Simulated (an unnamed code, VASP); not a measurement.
B3N4: VASP beside the unnamed code

The input INCAR:

```
SYSTEM = B3N4
PREC = Accurate
ENCUT = 520
EDIFF = 1E-6
ISMEAR = 0
SIGMA = 0.05
LREAL = .FALSE.
LASPH = .TRUE.
NELM = 80
ALGO = Normal
ISIF = 2
LWAVE = .FALSE.
LCHARG = .TRUE.
LDIPOL = .TRUE.
IDIPOL = 3
DIPOL = 0.5 0.5 0.315
GGA = PE
IVDW = 12
LELF = .TRUE.
LVHAR = .TRUE.
LVACPOTAV = .TRUE.
NBANDS = 42
```

Contents of KPOINTS:

```
Automatic mesh
0
G
  6 8 1
  0 0 0
```

Contents of POSCAR:

```
B3N4
1.0
    5.0107822389      0.0000000000      0.0000000000
   -1.2526955597      3.3759068817      0.0000000000
    0.0000000000      0.0000000000     23.4409409452
N B
8 6
Direct
    0.0225224603      0.0900898411      0.1706416141
    0.5225224603      0.0900898411      0.1706416141
    0.3069455752      0.2277823008      0.2610541488
    0.8069455752      0.2277823008      0.2610541488
    0.0866484587      0.3466275527      0.3533460338
    0.5866484587      0.3466275527      0.3533460338
    0.3437108248      0.8748772852      0.5264695207
    0.3437108248      0.8748772852      0.5733959646
    0.2842051402      0.1368205610      0.2007528062
    0.7842051402      0.1368205610      0.2007528062
    0.0673540684      0.2694189847      0.2895469474
    0.5673540684      0.2694189847      0.2895469474
    0.3437108248      0.3748772852      0.3814241487
    0.8437108248      0.3748772852      0.3814241487
```

Input for the unnamed code:

```yaml
crystal:
  lattice:
    - [5.0107822389, 0.0, 0.0]
    - [-1.2526955597, 3.3759068817, 0.0]
    - [0.0, 0.0, 23.4409409452]
  atoms:
    - { symbol: "N", position: [0.0225224603, 0.0900898411, 0.1706416141] }
    - { symbol: "N", position: [0.5225224603, 0.0900898411, 0.1706416141] }
    - { symbol: B, position: [0.2842051402, 0.136820561, 0.2007528062] }
    - { symbol: B, position: [0.7842051402, 0.136820561, 0.2007528062] }
    - { symbol: "N", position: [0.3069455752, 0.2277823008, 0.2610541488] }
    - { symbol: "N", position: [0.8069455752, 0.2277823008, 0.2610541488] }
    - { symbol: B, position: [0.0673540684, 0.2694189847, 0.2895469474] }
    - { symbol: B, position: [0.5673540684, 0.2694189847, 0.2895469474] }
    - { symbol: "N", position: [0.0866484587, 0.3466275527, 0.3533460338] }
    - { symbol: "N", position: [0.5866484587, 0.3466275527, 0.3533460338] }
    - { symbol: B, position: [0.3437108248, 0.3748772852, 0.3814241487] }
    - { symbol: B, position: [0.8437108248, 0.3748772852, 0.3814241487] }
    - { symbol: "N", position: [0.3437108248, 0.8748772852, 0.5264695207] }
    - { symbol: "N", position: [0.3437108248, 0.8748772852, 0.5733959646] }
basis:
  ecutwfc: 420
kpoints:
  mp_grid: { grid: [6, 8, 1] }
hamiltonian:
  xc: pbe
  pseudopotentials: { kind: paw, paw: { folder: soft_1 } }
  dispersion: d3bj
scf:
  occupations: { method: gaussian, width: 0.05 }
output:
  forces: true
  eigenvalues: true
efield:
  axis: 3
  dipole_correction: true
  ramp_width: 0.04
```

Alike in both runs: task single point; functional PBE; dispersion D3(BJ); k mesh 6 × 8 × 1; occupations gaussian, width 0.05 eV; no spin polarisation.

|  | VASP | unnamed code |
| --- | --- | --- |
| version | VASP 6.6.1 | unnamed code |
| potentials or method | VASP PAW PBE potentials, release 64 (N, B) | scalar-relativistic, plane waves, PAW |
| plane-wave cutoff (eV) | 520 | 420 |
| valence electrons in the cell | 58 | 58 |

The unnamed code gave:

- gap on the k mesh at the Fermi level (eV): none
- rms of the force components (eV/Å): 1.072
- work function, face that differs most (eV): 5.11

Question: What did VASP give for the same quantities?

Answer: gap on the k mesh at the Fermi level (eV): none; rms of the force components (eV/Å): 1.171; work function, face that differs most (eV): 5.11.

A gap of «none» marks a metal or a gap that the smearing closes. The unnamed code's warnings: vacuum below fermi.

Noted on VASP's run: the standard files for N, O and F lose accuracy on very short bonds.

Cost of the runs:

|  | VASP | unnamed code |
| --- | --- | --- |
| wall time | not given | 160 s |
| run on | 1 core | 1 thread |
| processor | Intel Xeon 6975P-C (Granite Rapids) | Arm Neoverse N1 |
| launch command | `mpirun -np 1 vasp_std > vasp.out` | `dft run input.yaml --threads 1 --pin off --max-ram 3072MiB --backend cpu --events-out ev --progress --plain --runs-dir out` |

Each time is that of a single run on a host shared with other jobs, which can slow it. A time includes anything else that the run computed. The unnamed code was a development build.
